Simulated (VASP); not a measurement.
SiSeS: single point with PBE

SiSeS, a slab with vacuum:

```
CELL_PARAMETERS angstrom
3.34171 0.00000 0.00000
-1.67085 2.89400 0.00000
0.00000 0.00000 29.57198
ATOMIC_POSITIONS crystal
Si 0.33333 0.66667 0.30653
S 0.66667 0.33333 0.35486
Se 0.66667 0.33333 0.25163
```

```yaml
Program: VASP 6.6.1
Task: single point
Functional: PBE
Potentials_or_basis: VASP PAW PBE potentials, release 64 (Si, S, Se)
Cutoff: 520 eV
k_mesh: 12 × 12 × 1
Occupations: fermi-dirac, width 0.02 eV
Spin: no spin polarisation
```

| Property | Result |
| --- | --- |
| Largest force | 0.037 eV/Å |
| Band gap on the k mesh | zero (bands 8 and 9 overlap by 0.62 eV) |

Forces on the atoms (eV/Å):
```
Si   0.000  0.000  0.037
S    0.000  0.000 -0.019
Se   0.000  0.000 -0.017
```

Levels at points of the mesh, in eV from the Fermi level:
```
           k point  band 6  band 7  band 8  band 9  band 10  band 11
(0.00, 0.00, 0.00)   -1.61    0.36    0.36    1.30     3.54     3.54
(0.50, 0.00, 0.00)   -3.35   -1.17   -0.99   -0.26     1.42     3.65
```

Run time: 86 s on 1 thread of Intel(R) Xeon(R) 6975P-C (Granite Rapids), on a shared host, peak memory 0.47 GiB.
